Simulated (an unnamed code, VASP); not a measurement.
## One calculation of BN, two programs

The input POSCAR:

```
BN
1.0
    0.0000000000      1.7831670000      1.7831670000
    1.7831670000      0.0000000000      1.7831670000
    1.7831670000      1.7831670000      0.0000000000
B N
1 1
Direct
    0.0000000000      0.0000000000      0.0000000000
    0.2500000000      0.2500000000      0.2500000000
```

Contents of INCAR.step1:

```
PREC     = Accurate       # precision mode
ENCUT    = 1460           # plane-wave cutoff, eV
ISMEAR   = 0              # smearing method
SIGMA    = 0.01           # smearing width, eV
LREAL    = F              # projectors in reciprocal space
LASPH    = T              # aspherical terms in the spheres
NELM     = 120            # most SCF steps
NBANDS   = 11             # bands
GGA      = PE             # functional
ALGO     = Normal         # electronic algorithm
EDIFF    = 1E-5           # SCF threshold, eV
LWAVE    = T              # write WAVECAR
LCHARG   = F              # write CHGCAR
GGA_COMPAT= F
```

INCAR.step2

```
PREC     = Accurate       # precision mode
ENCUT    = 1460           # plane-wave cutoff, eV
EDIFF    = 1E-6           # SCF threshold, eV
ISMEAR   = 0              # smearing method
SIGMA    = 0.01           # smearing width, eV
LREAL    = F              # projectors in reciprocal space
LASPH    = T              # aspherical terms in the spheres
NELM     = 120            # most SCF steps
ALGO     = Normal         # electronic algorithm
ISIF     = 2              # what is computed and relaxed
LWAVE    = F              # write WAVECAR
LCHARG   = T              # write CHGCAR
METAGGA  = R2SCAN         # meta-GGA
LMIXTAU  = T            
LELF     = T              # ELF
LVHAR    = T            
NBANDS   = 11             # bands
ISTART   = 1            
GGA_COMPAT= F
```

Contents of KPOINTS:

```
Automatic mesh
0
Gamma
  12 12 12
```

Input for the unnamed code:

```yaml
crystal:
  lattice:
    - [0.0, 1.783167, 1.783167]
    - [1.783167, 0.0, 1.783167]
    - [1.783167, 1.783167, 0.0]
  atoms:
    - { symbol: B, position: [0.0, 0.0, 0.0] }
    - { symbol: "N", position: [0.25, 0.25, 0.25] }
scf:
  occupations: { method: fixed }
output:
  stress: true
hamiltonian:
  xc: r2scan
kpoints:
  mp_grid: { grid: [12, 12, 12] }
```

Alike in both runs: task single point; functional r2SCAN; k mesh 12 × 12 × 12; no spin polarisation.

|  | VASP | unnamed code |
| --- | --- | --- |
| version | VASP 6.6.1 | unnamed code |
| potentials or method | VASP PAW PBE potentials, release 64 (B_h, N_h) | scalar-relativistic, plane waves, PAW |
| plane-wave cutoff (eV) | 1460 | 500 |
| occupations | gaussian, width 0.01 eV | fixed |
| valence electrons in the cell | 8 | 8 |

|  | VASP | unnamed code | unnamed code less VASP |
| --- | --- | --- | --- |
| pressure (GPa) | 14.7 | 15.2 | +0.53 |

VASP's potentials were made for PBE, not for r2SCAN.

Time and hardware:

- unnamed code: 1.7 s of wall time on 2 threads of an Intel Xeon at 2.3 GHz, started by `dft run input.yaml --threads 2 --pin off --max-ram 8192MiB --backend cpu --events-out ev --progress --plain --runs-dir out`.

Each time is that of a single run on a host shared with other jobs, which can slow it. A run may also have computed things that aren't shown. The unnamed code was a development build. These times show the scale of the cost.
